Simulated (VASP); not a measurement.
# BP (F-43m) in VASP: single point with LDA

Aim: the single point of BP with LDA.

All numbers are computed with VASP 6.6.1; they aren't measurements. Logs are shortened: lines on timing, memory, paths and dates and some standing lists are left out, and cuts for length are marked.

**1. The cell of the first run**

It takes space group F-43m (No. 216, cubic). Conventional cell: a = 4.295 Å, b = 4.295 Å, c = 4.295 Å, α = 90.00°, β = 90.00°, γ = 90.00°. Within 2.5 Å of B (site symmetry -43m) lie 4 P at 1.86 Å. Within 2.5 Å of P (site symmetry -43m) lie 4 B at 1.86 Å.

**2. Single point, LDA**

The input, INCAR:

```
ALGO = Normal
EDIFF = 1E-6
ENCUT = 500
GGA = CA
GGA_COMPAT = False
ISIF = 2
ISMEAR = 0
LASPH = True
LCHARG = False
LREAL = False
LWAVE = False
NBANDS = 11
NELM = 120
PREC = Accurate
SIGMA = 0.01
```

The input, KPOINTS:

```
k-points
0
Gamma
  10 10 10
```

The input, POSCAR:

```
BP
1.0
    0.0000000000      2.1476551804      2.1476551804
    2.1476551804      0.0000000000      2.1476551804
    2.1476551804      2.1476551804      0.0000000000
B P
1 1
Direct
    0.0000000000      0.0000000000      0.0000000000
    0.7500000000      0.7500000000      0.7500000000
```

Potentials or basis: VASP PAW LDA potentials, release 64 (B, P).

Started as:

```
$ cat potpaw_LDA.64/B/POTCAR potpaw_LDA.64/P/POTCAR > POTCAR
$ mpirun -np 1 vasp_std > vasp.out
```

OUTCAR:

```text
EDIFF = 1E-6
   ENCUT = 500
   GGA = CA
   ISIF = 2
   ISMEAR = 0
   LASPH = True
   LREAL = False
   NELM = 120
   PREC = Accurate

 ion  position               nearest neighbor table
   1  0.000  0.000  0.000-   2 1.86   2 1.86   2 1.86   2 1.86
   2  0.750  0.750  0.750-   1 1.86   1 1.86   1 1.86   1 1.86

  LATTYP: Found a face centered cubic cell.
 ALAT       =     4.2953103608

  Lattice vectors:

 A1 = (   0.0000000000,   2.1476551804,   2.1476551804)
 A2 = (   2.1476551804,   0.0000000000,   2.1476551804)
 A3 = (   2.1476551804,   2.1476551804,   0.0000000000)

Analysis of symmetry for initial positions (statically):
=====================================================================
 Subroutine PRICEL returns:
 Original cell was already a primitive cell.

 Routine SETGRP: Setting up the symmetry group for a
 face centered cubic supercell.

 Subroutine GETGRP returns: Found 24 space group operations
 (whereof 24 operations were pure point group operations)
 out of a pool of 48 trial point group operations.

The static configuration has the point symmetry T_d .

Analysis of symmetry for dynamics (positions and initial velocities):
=====================================================================
 Subroutine PRICEL returns:
 Original cell was already a primitive cell.

 Routine SETGRP: Setting up the symmetry group for a
 face centered cubic supercell.

 Subroutine GETGRP returns: Found 24 space group operations
 (whereof 24 operations were pure point group operations)
 out of a pool of 48 trial point group operations.

The dynamic configuration has the point symmetry T_d .

 Subroutine INISYM returns: Found 24 space group operations
 (whereof 24 operations are pure point group operations),
 and found     1 'primitive' translations

----------------------------------------------------------------------------------------

                                     Primitive cell

  volume of cell :      19.8118

  direct lattice vectors                    reciprocal lattice vectors
     0.000000000  2.147655180  2.147655180    -0.232812048  0.232812048  0.232812048
     2.147655180  0.000000000  2.147655180     0.232812048 -0.232812048  0.232812048
     2.147655180  2.147655180  0.000000000     0.232812048  0.232812048 -0.232812048

  length of vectors
     3.037243083  3.037243083  3.037243083     0.403242295  0.403242295  0.403242295

  position of ions in fractional coordinates (direct lattice)
     0.000000000  0.000000000  0.000000000
     0.750000000  0.750000000  0.750000000

  ion indices of the primitive-cell ions
   primitive index   ion index
                 1           1
                 2           2

----------------------------------------------------------------------------------------

 KPOINTS: k-points

Automatic generation of k-mesh.
 Grid dimensions read from file:
 generate k-points for:   10   10   10

 Generating k-lattice:

  Cartesian coordinates                     Fractional coordinates (reciprocal lattice)
    -0.023281205  0.023281205  0.023281205     0.100000000  0.000000000  0.000000000
     0.023281205 -0.023281205  0.023281205     0.000000000  0.100000000  0.000000000
     0.023281205  0.023281205 -0.023281205     0.000000000  0.000000000  0.100000000

  Length of vectors
     0.040324229  0.040324229  0.040324229

  Shift w.r.t. Gamma in fractional coordinates (k-lattice)
     0.000000000  0.000000000  0.000000000

 Subroutine IBZKPT returns following result:
 ===========================================

 Found     47 irreducible k-points:

 Following reciprocal coordinates:
            Coordinates               Weight
  0.000000  0.000000  0.000000      1.000000
  0.100000  0.000000  0.000000      8.000000
  0.200000  0.000000  0.000000      8.000000
  0.300000  0.000000  0.000000      8.000000
  0.400000  0.000000  0.000000      8.000000
  0.500000  0.000000  0.000000      4.000000
[... 16 lines left out ...]
  0.300000  0.300000  0.000000      6.000000
  0.400000  0.300000  0.000000     24.000000
 [... further k-points ...]
   k-points           NKPTS =     47   k-points in BZ     NKDIM =     47   number of bands    NBANDS=     11
   number of dos      NEDOS =    301   number of ions     NIONS =      2
   total plane-waves  NPLWV =  13824
   dimension x,y,z NGX =    24 NGY =   24 NGZ =   24
   dimension x,y,z NGXF=    48 NGYF=   48 NGZF=   48
   ions per type =               1   1
   NGX,Y,Z   is equivalent  to a cutoff of  13.14, 13.14, 13.14 a.u.
   NGXF,Y,Z  is equivalent  to a cutoff of  26.27, 26.27, 26.27 a.u.
 SYSTEM =  unknown system
   PREC   = accura    normal or accurate (medium, high low for compatibility)
   ISTART =      0    job   : 0-new  1-cont  2-samecut
   ICHARG =      2    charge: 1-file 2-atom 10-const
   ISPIN  =      1    spin polarized calculation?
   LNONCOLLINEAR =      F non collinear calculations
   LSORBIT =      F    spin-orbit coupling
   LASPH  =      T    aspherical Exc in radial PAW
   ENCUT  =  500.0 eV  36.75 Ry    6.06 a.u.   5.54  5.54  5.54*2*pi/ulx,y,z
   NELM   =    120;   NELMIN=  2; NELMDL= -5     # of ELM steps
   EDIFF  = 0.1E-05   stopping-criterion for ELM
   LREAL  =      F    real-space projection
   EDIFFG = 0.1E-04   stopping-criterion for IOM
   NSW    =      0    number of steps for IOM
   IBRION =     -1    ionic relax: 0-MD 1-quasi-New 2-CG
   NFREE  =      0    steps in history (QN), initial steepest desc. (CG)
   ISIF   =      2    stress and relaxation
   ISYM   =      2    0-nonsym 1-usesym 2-fastsym
   POTIM  = 0.5000    time-step for ionic-motion
   TEBEG  =    0.0;   TEEND  =   0.0 temperature during run
   PSTRESS=    0.0 pullay stress
   NELECT =       8.0000    total number of electrons
   NUPDOWN=      -1.0000    fix difference up-down
   EMIN   =  10.00;   EMAX   =-10.00  energy-range for DOS
   EFERMI =   0.00;   METHOD = LEGACY
   ISMEAR =     0;   SIGMA  =   0.01  broadening in eV -4-tet -1-fermi 0-gaus
   EFERMI_NEDOS =   21; number of points for ismear=-14 and -15
   IALGO  =     38    algorithm
   IMIX   =      4    mixing-type and parameters
     AMIX     =   0.40;   BMIX     =  1.00
     AMIX_MAG =   1.60;   BMIX_MAG =  1.00
  volume/ion in A,a.u.               =       9.91        66.85
  Fermi-wavevector in a.u.,A,eV,Ry     =   1.210032  2.286629 19.921351  1.464178
  Thomas-Fermi vector in A             =   2.345591
   LORBIT       =      0    0 simple, 1 ext, 2 COOP (PROOUT), +10 PAW based schemes
   GGA     = CA    functional components
   LHFCALC =     F    Hartree Fock is set to
   AEXX    =    0.0000 exact exchange contribution
   IVDW    =     0    specifies the selected vdW correction
   LEPSILON=     F    determine dielectric tensor
   LRPA    =     F    only Hartree local field effects (RPA)
 non-spin polarized calculation
 Gauss-broadening in eV      SIGMA  =   0.01
  energy-cutoff  :      500.00
  volume of cell :       19.81
 maximum number of plane-waves:       531
 NGX is ok and might be reduce to    24

 number of electron       8.0000000 magnetization

 Free energy of the ion-electron system (eV)
  ---------------------------------------------------
  ext. energy  EPLUGINS =         0.00000000
  ---------------------------------------------------
  free energy    TOTEN  =       -14.16244152 eV

  energy without entropy =      -14.16244152  energy(sigma->0) =      -14.16244152

 E-fermi :   9.6125     XC(G=0): -11.7821

 val. band max:        9.4808171801   @ k =   0.0000   0.0000   0.0000
 cond. band min:      10.4611894680   @ k =   0.5000   0.5000   0.0000
 fundamental gap:      0.9803722879
 Fermi energy:         9.6124716539

 k-point     1 :       0.0000    0.0000    0.0000
  band No.  band energies     occupation
      1      -7.4294      2.00000
      2       9.4808      2.00000
      3       9.4808      2.00000
      4       9.4808      2.00000
      5      13.1799      0.00000
      6      13.1799      0.00000
      7      13.1799      0.00000
      8      19.4736      0.00000
      9      22.0373      0.00000
     10      22.1863      0.00000
     11      22.1863      0.00000

 k-point     2 :       0.1000    0.0000    0.0000
  band No.  band energies     occupation
      1      -7.2244      2.00000
      2       8.0680      2.00000
      3       9.1493      2.00000
      4       9.1493      2.00000
      5      13.6423      0.00000
      6      13.6423      0.00000
      7      13.7557      0.00000
      8      19.7643      0.00000
      9      21.3574      0.00000
     10      21.3574      0.00000
     11      22.7047      0.00000

 k-point     3 :       0.2000    0.0000    0.0000
  band No.  band energies     occupation
      1      -6.6149      2.00000
      2       5.4889      2.00000
      3       8.5302      2.00000
      4       8.5302      2.00000
      5      14.2292      0.00000
      6      14.4096      0.00000
      7      14.4096      0.00000
      8      20.2592      0.00000
      9      20.6719      0.00000
     10      20.6719      0.00000
     11      23.7082      0.00000

 k-point     4 :       0.3000    0.0000    0.0000
  band No.  band energies     occupation
      1      -5.6245      2.00000
      2       2.8476      2.00000
      3       7.9971      2.00000
      4       7.9971      2.00000
      5      14.3362      0.00000
      6      14.6287      0.00000
      7      14.6287      0.00000
      8      20.3540      0.00000
      9      21.4359      0.00000
     10      21.4359      0.00000
     11      24.3179      0.00000
[... 239 lines left out ...]
 k-point    22 :      -0.2000    0.2000    0.0000
  band No.  band energies     occupation
      1      -5.2913      2.00000
      2       3.8763      2.00000
      3       4.6792      2.00000
      4       8.1259      2.00000
      5      14.3013      0.00000
      6      15.2499      0.00000
      7      16.5949      0.00000
      8      18.9563      0.00000
      9      19.1373      0.00000
     10      24.2859      0.00000
     11      27.4312      0.00000

 k-point    23 :       0.3000    0.3000    0.0000
  band No.  band energies     occupation
      1      -5.0126      2.00000
      2       4.5704      2.00000
      3       5.7919      2.00000
      4       5.7919      2.00000
      5      10.8700      0.00000
      6      13.2102      0.00000
      7      19.3842      0.00000
      8      19.3842      0.00000
      9      24.7161      0.00000
     10      24.7207      0.00000
     11      28.1766      0.00000

 k-point    24 :       0.4000    0.3000    0.0000
  band No.  band energies     occupation
      1      -4.0528      2.00000
      2       3.0464      2.00000
      3       4.8231      2.00000
      4       5.4621      2.00000
      5      11.1368      0.00000
      6      12.9840      0.00000
      7      19.9941      0.00000
      8      20.1796      0.00000
      9      25.3380      0.00000
     10      25.7833      0.00000
     11      28.9573      0.00000

 [... further k-points ...]

------------------------ aborting loop because EDIFF is reached ----------------------------------------

  FORCE on cell =-STRESS in cart. coord.  units (eV):
  Direction    XX          YY          ZZ          XY          YZ          ZX
  --------------------------------------------------------------------------------------
  -------------------------------------------------------------------------------------
  Total        3.6806373      3.6806373      3.6806373     -0.0000000     -0.0000000     -0.0000000
  in kB      297.6527810    297.6527810    297.6527810     -0.0000000     -0.0000000     -0.0000000
  external PRESSURE =     297.6527810 kB  Pullay stress =       0.0000000 kB

 VOLUME and BASIS-vectors are now :
 -----------------------------------------------------------------------------
  energy-cutoff  :      500.00
  volume of cell :       19.81
      direct lattice vectors                 reciprocal lattice vectors
     0.000000000  2.147655180  2.147655180    -0.232812048  0.232812048  0.232812048
     2.147655180  0.000000000  2.147655180     0.232812048 -0.232812048  0.232812048
     2.147655180  2.147655180  0.000000000     0.232812048  0.232812048 -0.232812048

 POSITION                                       TOTAL-FORCE (eV/Angst)
 -----------------------------------------------------------------------------------
      0.00000      0.00000      0.00000         0.000000     -0.000000      0.000000
      3.22148      3.22148      3.22148        -0.000000      0.000000     -0.000000
 -----------------------------------------------------------------------------------
    total drift:                                0.000000      0.000000     -0.000000

  FREE ENERGIE OF THE ION-ELECTRON SYSTEM (eV)
  ---------------------------------------------------
  free  energy   TOTEN  =       -14.1624415194 eV

  energy  without entropy=      -14.1624415194  energy(sigma->0) =      -14.16244152
```

Wall time 3.7 s (1 thread of Intel Xeon 8481C, shared host); peak memory 0.13 GiB.

Results:

```yaml
Free_energy: -14.1624 eV
Pressure: 29.8 GPa
Band_gap_on_the_k_mesh: 0.98 eV (least direct gap 3.70 eV)
```

Caveat: the cell stands under pressure. A k mesh can miss the band edges.
